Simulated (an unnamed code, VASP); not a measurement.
# SnH2: VASP beside the unnamed code

POSCAR

```
SnH2
1.0
    0.0000000000      2.6545080109      2.6545080109
    2.6545080109      0.0000000000      2.6545080109
    2.6545080109      2.6545080109      0.0000000000
Sn H
1 2
Direct
    0.0000000000      0.0000000000      0.0000000000
    0.2500000000      0.2500000000      0.2500000000
    0.7500000000      0.7500000000      0.7500000000
```

INCAR.step1

```
SYSTEM = SnH2
ALGO = Normal
EDIFF = 1E-5
ENCUT = 400
GGA = PE
GGA_COMPAT = .FALSE.
ISIF = 2
ISMEAR = -1
LASPH = .TRUE.
LREAL = .FALSE.
LWAVE = .TRUE.
NBANDS = 15
NELM = 120
PREC = Accurate
SIGMA = 0.02
```

Contents of INCAR.step2:

```
SYSTEM = SnH2
AEXX = 0.15
ALGO = Normal
EDIFF = 1E-6
ENCUT = 400
GGA = PE
GGA_COMPAT = .FALSE.
HFSCREEN = 0.5
ISIF = 2
ISMEAR = -1
ISTART = 1
LASPH = .TRUE.
LCHARG = .TRUE.
LELF = .TRUE.
LHFCALC = .TRUE.
LREAL = .FALSE.
LVHAR = .TRUE.
LWAVE = .FALSE.
NBANDS = 15
NELM = 120
PREC = Accurate
PRECFOCK = Normal
SIGMA = 0.02
```

KPOINTS

```
k-points
0
G
  4 4 4
  0 0 0
```

Input for the unnamed code:

```yaml
crystal:
  lattice:
    - [0.0, 2.6545080109, 2.6545080109]
    - [2.6545080109, 0.0, 2.6545080109]
    - [2.6545080109, 2.6545080109, 0.0]
  atoms:
    - { symbol: Sn, position: [0.0, 0.0, 0.0] }
    - { symbol: H, position: [0.25, 0.25, 0.25] }
    - { symbol: H, position: [0.75, 0.75, 0.75] }
kpoints:
  mp_grid: { grid: [4, 4, 4] }
hamiltonian:
  xc: { exchange: pbe, correlation: pbe, exx: { coeff: 0.15, omega: 0.5 } }
scf:
  occupations: { method: fermi_dirac, width: 0.02 }
  n_extra_bands: 4
output:
  forces: true
  stress: true
  eigenvalues: true
```

Alike in both runs: task single point; functional PBE-based screened hybrid with 15 % exact exchange with a share of 0.15 of exact exchange and HFSCREEN = 0.5; k mesh 4 × 4 × 4; occupations fermi-dirac, width 0.02 eV; no spin polarisation.

|  | VASP | unnamed code |
| --- | --- | --- |
| version | VASP 6.6.1 | unnamed code |
| potentials or method | VASP PAW PBE potentials, release 64 (Sn_d, H) | plane waves |
| plane-wave cutoff (eV) | 400 | 420 |
| valence electrons in the cell | 16 | 16 |

The unnamed code gave:

| Property | Result |
| --- | --- |
| pressure (GPa) | -0.7 |

Question: What did VASP give for the same quantities?

Answer: Pressure (GPa): -1.1.

VASP's potentials were made for PBE, not for PBE-based screened hybrid with 15 % exact exchange. The unnamed code's warnings: filled band counts differ across k points, stress exchange threshold loose, stress scf threshold loose.

The k mesh is coarse, so the values compare programs but aren't converged.

Run times:

|  | VASP | unnamed code |
| --- | --- | --- |
| wall time | not given | 30 s |
| run on | 1 core | 4 threads |
| processor | Intel Xeon 8481C | not recorded |
| launch command | `mpirun -np 1 vasp_std > vasp.out` | `dft run input.yaml --threads 4 --pin off --max-ram 3686MiB --backend cpu --events-out ev --progress --plain --runs-dir out` |

Each time is that of a single run on a shared host, so it is rough. A run may also have computed things that aren't shown. The unnamed code was a development build.
